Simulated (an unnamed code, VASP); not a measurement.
TiCo2: VASP beside the unnamed code

The input INCAR:

```
SYSTEM = TiCo2
PREC = Accurate
ENCUT = 520
EDIFF = 1E-6
ISMEAR = 0
SIGMA = 0.15
LREAL = .False.
LASPH = .True.
NELM = 60
ALGO = Fast
ISIF = 2
LWAVE = .False.
LCHARG = .False.
GGA = PS
NBANDS = 39
```

The input KPOINTS:

```
regular mesh
0
Gamma
  12 12 12
  0 0 0
```

The input POSCAR:

```
TiCo2
1.0
    0.0000000000      3.2763183196      3.4073710524
    3.2763183196      0.0000000000      3.4073710524
    3.2763183196      3.2763183196      0.0000000000
Ti Co
2 4
Direct
    0.5000000000      0.5000000000      0.5000000000
    0.7500000000      0.7500000000      0.7500000000
    0.1250000000      0.1250000000      0.1250000000
    0.6250000000      0.1250000000      0.1250000000
    0.1250000000      0.1250000000      0.6250000000
    0.1250000000      0.6250000000      0.1250000000
```

Input for the unnamed code:

```yaml
crystal:
  lattice:
    - [0.0, 3.2763183196, 3.4073710524]
    - [3.2763183196, 0.0, 3.4073710524]
    - [3.2763183196, 3.2763183196, 0.0]
  atoms:
    - { symbol: Ti, position: [0.5, 0.5, 0.5] }
    - { symbol: Ti, position: [0.75, 0.75, 0.75] }
    - { symbol: Co, position: [0.125, 0.125, 0.125] }
    - { symbol: Co, position: [0.625, 0.125, 0.125] }
    - { symbol: Co, position: [0.125, 0.125, 0.625] }
    - { symbol: Co, position: [0.125, 0.625, 0.125] }
basis:
  ecutwfc: 420
kpoints:
  mp_grid: { grid: [12, 12, 12] }
hamiltonian:
  xc: pbesol
scf:
  occupations: { method: gaussian, width: 0.15 }
output:
  forces: true
  stress: true
  eigenvalues: true
```

Change from the starting cell: strain +0.000 along x and y, +0.040 along z, atoms carried along.

Alike in both runs: task single point; functional PBEsol; k mesh 12 × 12 × 12; occupations gaussian, width 0.15 eV; no spin polarisation.

|  | VASP | unnamed code |
| --- | --- | --- |
| version | VASP 6.6.1 | unnamed code |
| potentials or method | VASP PAW PBE potentials, release 64 (Ti_sv, Co) | scalar-relativistic, plane waves, PAW |
| plane-wave cutoff (eV) | 520 | 420 |
| valence electrons in the cell | 60 | 92 |

```csv
,VASP,unnamed code,unnamed code less VASP
gap on the k mesh at the Fermi level (eV),none,none,-
pressure (GPa),-8.6,-8.0,+0.55
"traceless stress, the component that is largest in VASP (GPa)",-4.40,-4.56,-0.157
```

VASP's potentials were made for PBE, not for PBEsol. A gap of «none» marks a metal or a gap that the smearing closes. With one functional, cell and mesh, what is left measures potentials, basis and numerics. VASP's potentials hold 60 valence electrons a cell and the unnamed code's 92, so a difference there can come from the potentials and not from the codes.

Time and hardware:

|  | VASP | unnamed code |
| --- | --- | --- |
| wall time | not given | 19 s |
| run on | 1 core | 2 threads |
| processor | Intel Xeon 6975P-C (Granite Rapids) | Arm Neoverse V1 |
| launch command | `mpirun -np 1 vasp_std > vasp.out` | `dft run input.yaml --threads 2 --pin off --max-ram 5120MiB --backend cpu --events-out ev --progress --plain --runs-dir out` |

Each run was timed once on a host shared with other jobs, which can slow it. A time includes anything else that the run computed. The unnamed code was a development build. These times show the scale of the cost.
